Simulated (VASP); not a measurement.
Wanted: the native input for a VASP 6.6.1 run.

| Item | Value |
| --- | --- |
| Task | relaxation of shape and atoms at fixed volume |
| Functional | PBE |
| Potentials or basis | VASP PAW PBE potentials, release 64 (Sn_d, O) |
| Cutoff | 600 eV |
| k mesh | 6 × 6 × 8 |
| Occupations | gaussian, width 0.02 eV |
| Spin | no spin polarisation |
| Dipole correction | no |
| Further INCAR settings | ALGO = Normal; EDIFF = 1e-06; IBRION = 2; EDIFFG = -0.01; NSW = 50; ISIF = 4 |

The structure of SnO2 lies in POSCAR:

```
SnO2
1.0
    4.5932434125      0.0000000000      0.0000000000
    0.0000000000      4.5932434125      0.0000000000
    0.0000000000      0.0000000000      3.1474581819
Sn O
2 4
Direct
    0.0000000000      0.0000000000      0.0000000000
    0.5000000000      0.5000000000      0.5000000000
    0.3053547910      0.3053547910      0.0000000000
    0.1946452090      0.8053547910      0.5000000000
    0.6946452090      0.6946452090      0.0000000000
    0.8053547910      0.1946452090      0.5000000000
```

One way to write it, as run:

INCAR

```
SYSTEM = SnO2
ALGO     = Normal         ! electronic algorithm
EDIFF    = 1E-6           ! SCF threshold, eV
EDIFFG   = -0.01          ! ionic threshold
ENCUT    = 600            ! plane-wave cutoff, eV
GGA      = PE             ! functional
IBRION   = 2              ! ionic algorithm
ISIF     = 4              ! what is computed and relaxed
ISMEAR   = 0              ! smearing method
LASPH    = .TRUE.         ! aspherical terms in the spheres
LCHARG   = .FALSE.        ! write CHGCAR
LREAL    = .FALSE.        ! projectors in reciprocal space
LWAVE    = .FALSE.        ! write WAVECAR
NELM     = 60             ! most SCF steps
NSW      = 50             ! ionic steps
PREC     = Accurate       ! precision mode
SIGMA    = 0.02           ! smearing width, eV
```

KPOINTS

```
k-points
0
G
  6 6 8
  0 0 0
```

Potentials or basis: VASP PAW PBE potentials, release 64 (Sn_d, O).

Run with:

```console
$ cat potpaw_PBE.64/Sn_d/POTCAR potpaw_PBE.64/O/POTCAR > POTCAR
$ mpirun -np 1 vasp_std > vasp.out
```

Results of the run:

| Quantity | Value |
| --- | --- |
| Energy gained by relaxing | 0.5 meV/atom |
| Ionic steps | 5 |
| Pressure after relaxing | 30.5 GPa |
| Band gap on the k mesh | 2.07 eV |

Caveat: spin-orbit coupling is left out, which moves the levels of the heavy elements.

Wall time 13 min on 1 thread of Intel Xeon 8259CL (shared host), peak memory 0.24 GiB.
